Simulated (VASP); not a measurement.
The system is SnTe.

```
Sn Te
1.0
     0.00000    3.61115    3.61115
     3.61115    0.00000    3.61115
     3.61115    3.61115    0.00000
Sn Te
1 1
Direct
  0.00000 0.00000 0.00000
  0.75000 0.75000 0.75000
```

Base run:

```yaml
Program: VASP 6.6.1
Functional: B3LYP
Potentials_or_basis: VASP PAW PBE potentials, release 64 (Sn_d, Te)
Cutoff: 400 eV
k_mesh: 4 × 4 × 4
Occupations: gaussian, width 0.01 eV
Spin: no spin polarisation
```

Its results: band gap on the k mesh 0.86 eV (least direct gap 1.61 eV); pressure 0.8 GPa.

Problem. The run is repeated on the same cell with these changes: functional from B3LYP to PBE0; share of exact exchange from 0.2 to 0.25. What comes out?

Solution. Band gap on the k mesh 0.99 eV (least direct gap 1.80 eV); pressure -0.8 GPa.

Caveats: the PAW data sets were made with another functional, which shifts forces and pressure a little; spin-orbit coupling is left out, which moves the levels of the heavy elements.

A k mesh can miss the band edges.

Wall-clock times with 2 atoms in the input: PBE0 single point, 13 min; B3LYP single point, 15 min. They ran on one MPI rank of AMD EPYC (Zen 3). Launch command: `mpirun -np 1 vasp_std > vasp.out`. Each time covers all that its run computed. The hosts were shared, so the times are rough.
